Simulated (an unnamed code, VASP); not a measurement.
**Two plane-wave programs on Ga2O3**

```
CELL_PARAMETERS angstrom
2.54210 1.46768 4.57026
-2.54210 1.46768 4.57026
0.00000 -2.93537 4.57026
ATOMIC_POSITIONS crystal
Ga 0.85546 0.85546 0.85546
Ga 0.35546 0.35546 0.35546
Ga 0.14454 0.14454 0.14454
Ga 0.64454 0.64454 0.64454
O 0.44646 0.05354 0.75000
O 0.05354 0.75000 0.44646
O 0.55354 0.94646 0.25000
O 0.25000 0.55354 0.94646
O 0.94646 0.25000 0.55354
O 0.75000 0.44646 0.05354
```

Change from the starting cell: hydrostatic strain +2.0%.

Alike in both runs: task single point; functional PBE; k mesh 6 × 6 × 6; occupations fermi-dirac, width 0.02 eV; no spin polarisation.

|  | VASP | unnamed code |
| --- | --- | --- |
| version | VASP 6.6.1 | unnamed code |
| potentials or method | VASP PAW PBE potentials, release 64 (Ga_d, O) | plane waves, PAW |
| plane-wave cutoff (eV) | 520 | 420 |
| valence electrons in the cell | 88 | 88 |

```csv
,VASP,unnamed code,unnamed code less VASP
gap on the k mesh at the Fermi level (eV),2.22,2.23,+0.009
pressure (GPa),-2.3,-3.2,-0.93
"traceless stress, the component that is largest in VASP (GPa)",0.14,0.23,+0.084
rms of the force components (eV/Å),0.022,0.019,-0.0033
```

Atom by atom the forces differ by 0.003 eV/Å (rms over components).

Run times:

- unnamed code: 4 s of wall time on 2 threads of an AMD EPYC 7R13 (Zen 3), started by `dft run input.yaml --threads 2 --pin off --max-ram 20275MiB --backend cpu --events-out ev --progress --plain --runs-dir out`.

Each time is that of a single run on a shared host, so it is rough. A time includes anything else that the run computed. The unnamed code was a development build. These times show the scale of the cost.
